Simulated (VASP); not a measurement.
# NaPt (P-6m2) in VASP: further runs

The runs below take NaPt through single point, with LDA.

Everything below comes from runs of VASP 6.6.1. Logs are shortened: lines on timing, memory, paths and dates and some standing lists are left out, and cuts for length are marked.

## 1. The cell of the first run

Symmetry: P-6m2, No. 187, hexagonal system. Conventional cell: a = 2.851 Å, b = 2.851 Å, c = 4.890 Å, α = 90.00°, β = 90.00°, γ = 120.00°. Na (site symmetry -6m2) has 6 Na at 2.85 Å and 6 Pt at 2.95 Å within 3.8 Å. Pt (site symmetry -6m2) has 6 Pt at 2.85 Å and 6 Na at 2.95 Å within 3.8 Å.

## 2. Single point, LDA

Input file INCAR:

```
SYSTEM = NaPt
PREC = Accurate ; ENCUT = 500
EDIFF = 1E-6 ; ISMEAR = -1
SIGMA = 0.01 ; LREAL = .FALSE.
LASPH = .TRUE. ; NELM = 120
ALGO = Normal ; ISIF = 2
LWAVE = .FALSE. ; LCHARG = .TRUE.
GGA = CA ; LELF = .TRUE.
LVHAR = .TRUE. ; NBANDS = 16
GGA_COMPAT = .FALSE.
```

Input file KPOINTS:

```
regular mesh
0
G
  9 9 5
  0 0 0
```

Input file POSCAR:

```
NaPt
1.0
    2.8509700000      0.0000000000      0.0000000000
   -1.4254800000      2.4690100000      0.0000000000
    0.0000000000      0.0000000000      4.8898300000
Na Pt
1 1
Direct
    0.6666666667      0.3333333333      0.5000000000
    0.3333333333      0.6666666667      0.0000000000
```

Potentials or basis: VASP PAW LDA potentials, release 64 (Na_pv, Pt).

Started as:

```console
cat potpaw_LDA.64/Na_pv/POTCAR potpaw_LDA.64/Pt/POTCAR > POTCAR
mpirun -np 1 vasp_std > vasp.out
```

OUTCAR:

```text
SYSTEM = NaPt
   PREC = Accurate
   ENCUT = 500
   EDIFF = 1E-6
   ISMEAR = -1
   LREAL = .FALSE.
   LASPH = .TRUE.
   NELM = 120
   ISIF = 2
   GGA = CA

 ion  position               nearest neighbor table
   1  0.667  0.333  0.500-   2 2.95   2 2.95   2 2.95   2 2.95   2 2.95   2 2.95
   2  0.333  0.667  0.000-   1 2.95   1 2.95   1 2.95   1 2.95   1 2.95   1 2.95

  LATTYP: Found a hexagonal cell.
 ALAT       =     2.8509700000
 C/A-ratio  =     1.7151460731

  Lattice vectors:

 A1 = (   2.8509700000,   0.0000000000,   0.0000000000)
 A2 = (  -1.4254800000,   2.4690100000,   0.0000000000)
 A3 = (   0.0000000000,   0.0000000000,   4.8898300000)

Analysis of symmetry for initial positions (statically):
=====================================================================
 Subroutine PRICEL returns:
 Original cell was already a primitive cell.

 Routine SETGRP: Setting up the symmetry group for a
 hexagonal supercell.

 Subroutine GETGRP returns: Found 12 space group operations
 (whereof 12 operations were pure point group operations)
 out of a pool of 24 trial point group operations.

The static configuration has the point symmetry D_3h.

Analysis of symmetry for dynamics (positions and initial velocities):
=====================================================================
 Subroutine PRICEL returns:
 Original cell was already a primitive cell.

 Routine SETGRP: Setting up the symmetry group for a
 hexagonal supercell.

 Subroutine GETGRP returns: Found 12 space group operations
 (whereof 12 operations were pure point group operations)
 out of a pool of 24 trial point group operations.

The dynamic configuration has the point symmetry D_3h.

 Subroutine INISYM returns: Found 12 space group operations
 (whereof 12 operations are pure point group operations),
 and found     1 'primitive' translations

----------------------------------------------------------------------------------------

                                     Primitive cell

  volume of cell :      34.4199

  direct lattice vectors                    reciprocal lattice vectors
     2.850970000  0.000000000  0.000000000     0.350757812  0.202509608  0.000000000
    -1.425480000  2.469010000  0.000000000     0.000000000  0.405020636  0.000000000
     0.000000000  0.000000000  4.889830000     0.000000000  0.000000000  0.204506087

  length of vectors
     2.850970000  2.850965382  4.889830000     0.405019980  0.405020636  0.204506087

[... 79 lines left out ...]
   NELM   =    120;   NELMIN=  2; NELMDL= -5     # of ELM steps
   EDIFF  = 0.1E-05   stopping-criterion for ELM
   LREAL  =      F    real-space projection
   EDIFFG = 0.1E-04   stopping-criterion for IOM
   NSW    =      0    number of steps for IOM
   IBRION =     -1    ionic relax: 0-MD 1-quasi-New 2-CG
   NFREE  =      0    steps in history (QN), initial steepest desc. (CG)
   ISIF   =      2    stress and relaxation
   ISYM   =      2    0-nonsym 1-usesym 2-fastsym
   POTIM  = 0.5000    time-step for ionic-motion
   TEBEG  =    0.0;   TEEND  =   0.0 temperature during run
   PSTRESS=    0.0 pullay stress
   NELECT =      17.0000    total number of electrons
   NUPDOWN=      -1.0000    fix difference up-down
   EMIN   =  10.00;   EMAX   =-10.00  energy-range for DOS
   EFERMI =   0.00;   METHOD = LEGACY
   ISMEAR =    -1;   SIGMA  =   0.01  broadening in eV -4-tet -1-fermi 0-gaus
   EFERMI_NEDOS =   21; number of points for ismear=-14 and -15
   IALGO  =     38    algorithm
   IMIX   =      4    mixing-type and parameters
     AMIX     =   0.40;   BMIX     =  1.00
     AMIX_MAG =   1.60;   BMIX_MAG =  1.00
  volume/ion in A,a.u.               =      17.21       116.14
  Fermi-wavevector in a.u.,A,eV,Ry     =   1.294061  2.445421 22.784230  1.674594
  Thomas-Fermi vector in A             =   2.425667
   LORBIT       =      0    0 simple, 1 ext, 2 COOP (PROOUT), +10 PAW based schemes
   GGA     = CA    functional components
   LHFCALC =     F    Hartree Fock is set to
   AEXX    =    0.0000 exact exchange contribution
   IVDW    =     0    specifies the selected vdW correction
   LEPSILON=     F    determine dielectric tensor
   LRPA    =     F    only Hartree local field effects (RPA)
 non-spin polarized calculation
  energy-cutoff  :      500.00
  volume of cell :       34.42
 maximum number of plane-waves:       884
 NGX is ok and might be reduce to    24

 number of electron      17.0000010 magnetization

 Free energy of the ion-electron system (eV)
  ---------------------------------------------------
  ext. energy  EPLUGINS =         0.00000000
  ---------------------------------------------------
  free energy    TOTEN  =        -9.25308865 eV

  energy without entropy =       -9.25274660  energy(sigma->0) =       -9.25291763

 E-fermi :   5.7027     XC(G=0): -11.0997

 val. band max:        5.6685265352   @ k =   0.2222   0.0000   0.4000
 cond. band min:       5.7195173642   @ k =   0.4444   0.0000   0.2000
 fundamental gap:      0.0509908289
 Fermi energy:         5.7026803216

 k-point     1 :       0.0000    0.0000    0.0000
  band No.  band energies     occupation
      1     -18.4717      2.00000
      2     -18.4331      2.00000
      3     -18.4331      2.00000
      4      -1.8145      2.00000
      5       1.4421      2.00000
      6       2.8184      2.00000
[... 433 lines left out ...]
      3     -18.4005      2.00000
      4       2.5096      2.00000
      5       2.5501      2.00000
      6       2.6306      2.00000
[... 8 lines left out ...]
     15      17.8456      0.00000
     16      18.6481      0.00000

 [... further k-points ...]

------------------------ aborting loop because EDIFF is reached ----------------------------------------

  FORCE on cell =-STRESS in cart. coord.  units (eV):
  Direction    XX          YY          ZZ          XY          YZ          ZX
  --------------------------------------------------------------------------------------
  -------------------------------------------------------------------------------------
  Total       -2.2015998     -2.2015954     -0.9221822     -0.0000045     -0.0000000      0.0000000
  in kB     -102.4801362   -102.4799332    -42.9257671     -0.0002075     -0.0000000      0.0000000
  external PRESSURE =     -82.6286122 kB  Pullay stress =       0.0000000 kB

 VOLUME and BASIS-vectors are now :
 -----------------------------------------------------------------------------
  energy-cutoff  :      500.00
  volume of cell :       34.42
      direct lattice vectors                 reciprocal lattice vectors
     2.850970000  0.000000000  0.000000000     0.350757812  0.202509608  0.000000000
    -1.425480000  2.469010000  0.000000000     0.000000000  0.405020636  0.000000000
     0.000000000  0.000000000  4.889830000     0.000000000  0.000000000  0.204506087

 POSITION                                       TOTAL-FORCE (eV/Angst)
 -----------------------------------------------------------------------------------
      1.42549      0.82300      2.44491        -0.000000      0.000000      0.000000
      0.00000      1.64601      0.00000         0.000000      0.000000      0.000000
 -----------------------------------------------------------------------------------
    total drift:                                0.000007      0.000004      0.000000

  FREE ENERGIE OF THE ION-ELECTRON SYSTEM (eV)
  ---------------------------------------------------
  free  energy   TOTEN  =        -9.2530886521 eV

  energy  without entropy=       -9.2527465999  energy(sigma->0) =       -9.25291763
```

stdout:

```text
POSCAR found type information on POSCAR NaPt
 POSCAR found :  2 types and       2 ions
 scaLAPACK will be used
 LDA part: xc-table for (Slater(with rela. corr.)+CA(PZ))
 , standard interpolation
 POSCAR, INCAR and KPOINTS ok, starting setup
 FFT: planning ... GRIDC
 FFT: planning ... GRID_SOFT
 FFT: planning ... GRID
 WAVECAR not read
 entering main loop
```

Wall time 24 s (1 thread of AMD EPYC (Zen 3), shared host); peak memory 0.12 GiB.

Results:

* Free energy: -9.2531 eV
* Pressure: -8.3 GPa
* Band gap on the k mesh: zero (an odd number of electrons rules out a gap without spin polarisation)

Stress tensor (GPa, compression positive):
```
-10.25   0.00   0.00
  0.00 -10.25   0.00
  0.00   0.00  -4.29
```

Caveat: the stress differs along the axes, from -10 to -4 GPa; spin-orbit coupling is left out, which moves the levels of the heavy elements.

## 3. Single point, LDA, non-collinear spin, zero start, spin-orbit coupling

Input file INCAR:

```
SYSTEM = NaPt
  PREC = Accurate
  ENCUT = 500
  EDIFF = 1E-6
  ISMEAR = -1
  SIGMA = 0.01
  LREAL = .False.
  LASPH = .True.
  NELM = 200
  ALGO = Normal
  ISIF = 2
  LWAVE = .False.
  LCHARG = .False.
  LNONCOLLINEAR = .True.
  MAGMOM = 0 0 0 0 0 0
  LORBIT = 11
  LSORBIT = .True.
  GGA_COMPAT = .False.
  LORBMOM = .True.
  LMAXMIX = 4
  NBANDS = 29
```

Input file KPOINTS:

```
Automatic mesh
0
Gamma
  9 9 5
  0 0 0
```

POSCAR is that of step 2.

Potentials or basis: VASP PAW LDA potentials, release 64 (Na_pv, Pt).

Started as:

```console
cat potpaw_LDA.64/Na_pv/POTCAR potpaw_LDA.64/Pt/POTCAR > POTCAR
mpirun -np 1 vasp_ncl > vasp.out
```

OUTCAR:

```text
SYSTEM = NaPt
   PREC = Accurate
   ENCUT = 500
   EDIFF = 1E-6
   ISMEAR = -1
   LREAL = .False.
   LASPH = .True.
   NELM = 200
   ISIF = 2
   LNONCOLLINEAR = .True.
   LORBIT = 11
   LSORBIT = .True.

 ion  position               nearest neighbor table
   1  0.667  0.333  0.500-   2 2.95   2 2.95   2 2.95   2 2.95   2 2.95   2 2.95
   2  0.333  0.667  0.000-   1 2.95   1 2.95   1 2.95   1 2.95   1 2.95   1 2.95

  LATTYP: Found a hexagonal cell.
 ALAT       =     2.8509700000
 C/A-ratio  =     1.7151460731

  Lattice vectors:

 A1 = (   2.8509700000,   0.0000000000,   0.0000000000)
 A2 = (  -1.4254800000,   2.4690100000,   0.0000000000)
 A3 = (   0.0000000000,   0.0000000000,   4.8898300000)

[... 1060 lines left out ...]
 l=   3
     0.0000000     0.0000000     0.0000000     0.0000000     0.0000000     0.0000000     0.0000000
     0.0000000     0.0000000     0.0000000     0.0000000     0.0000000     0.0000000     0.0000000
     0.0000000     0.0000000     0.0000000     0.0000000     0.0000000     0.0000000     0.0000000
     0.0000000     0.0000000     0.0000000     0.0000000     0.0000000     0.0000000     0.0000000
     0.0000000     0.0000000     0.0000000     0.0000000     0.0000000     0.0000000     0.0000000
     0.0000000     0.0000000     0.0000000     0.0000000     0.0000000     0.0000000     0.0000000
     0.0000000     0.0000000     0.0000000     0.0000000     0.0000000     0.0000000     0.0000000

 total charge

# of ion       s       p       d       tot
------------------------------------------
    1        0.118   6.005   0.000   6.123
    2        0.673   0.413   8.036   9.122
--------------------------------------------------
tot          0.791   6.418   8.036  15.245

 magnetization (x)

# of ion       s       p       d       tot
------------------------------------------
    1        0.000   0.000   0.000   0.000
    2       -0.000   0.000   0.000   0.000
--------------------------------------------------
tot         -0.000   0.000   0.000   0.000

 magnetization (y)

# of ion       s       p       d       tot
------------------------------------------
    1        0.000  -0.000   0.000  -0.000
    2        0.000   0.000  -0.000  -0.000
--------------------------------------------------
tot          0.000  -0.000  -0.000  -0.000

 magnetization (z)

# of ion       s       p       d       tot
------------------------------------------
    1        0.000  -0.000   0.000   0.000
    2        0.000   0.000  -0.000  -0.000
--------------------------------------------------
tot          0.000   0.000  -0.000  -0.000
```

OSZICAR:

```text
N       E                     dE             d eps       ncg     rms          rms(c)
DAV:   1     0.149035961010E+03    0.14904E+03   -0.81431E+03  3311   0.133E+03
DAV:   2    -0.317411711158E+00   -0.14935E+03   -0.13749E+03  3369   0.368E+02
DAV:   3    -0.993395418230E+01   -0.96165E+01   -0.93367E+01  3816   0.920E+01
DAV:   4    -0.100939576372E+02   -0.16000E+00   -0.15974E+00  3857   0.120E+01
DAV:   5    -0.100978156095E+02   -0.38580E-02   -0.38578E-02  4049   0.177E+00    0.720E+00
DAV:   6    -0.967560299524E+01    0.42221E+00   -0.10461E+00  3696   0.857E+00    0.365E+00
DAV:   7    -0.961559800118E+01    0.60005E-01   -0.56890E-02  4061   0.296E+00    0.211E+00
DAV:   8    -0.959582505951E+01    0.19773E-01   -0.87758E-03  4421   0.966E-01    0.108E+00
DAV:   9    -0.959293950149E+01    0.28856E-02   -0.25507E-03  3975   0.494E-01    0.237E-01
DAV:  10    -0.959285682824E+01    0.82673E-04   -0.22359E-04  4005   0.180E-01    0.554E-02
DAV:  11    -0.959281922114E+01    0.37607E-04   -0.36594E-05  3958   0.614E-02    0.988E-03
DAV:  12    -0.959281872742E+01    0.49372E-06   -0.22623E-06  4204   0.241E-02
   1 F= -.95928187E+01 E0= -.95926987E+01  d E =-.239958E-03  mag=     0.0000     0.0000     0.0000
```

stdout:

```text
POSCAR found type information on POSCAR NaPt
 POSCAR found :  2 types and       2 ions
 scaLAPACK will be used
 LDA part: xc-table for (Slater(with rela. corr.)+CA(PZ))
 , standard interpolation
 POSCAR, INCAR and KPOINTS ok, starting setup
 FFT: planning ... GRIDC
 FFT: planning ... GRID_SOFT
 FFT: planning ... GRID
 WAVECAR not read
 entering main loop
```

Wall time 2.5 min (1 thread of Intel Xeon 8481C, shared host); peak memory 0.25 GiB.

What came out:

```yaml
Free_energy: -9.5928 eV
Pressure: -8.3 GPa
Net_moment: 0.00 μB per cell
Valence_electrons_inside_the_program's_atomic_spheres: Na 6.12; Pt 9.12
```

Moments on the atoms (μB; x, y, z):
```
Na  0.00 0.00 0.00
Pt  0.00 0.00 0.00
```

Caveat: the stress differs along the axes, from -10 to -5 GPa.

The gap in the log of VASP goes by the Fermi energy; the results here count the filled bands.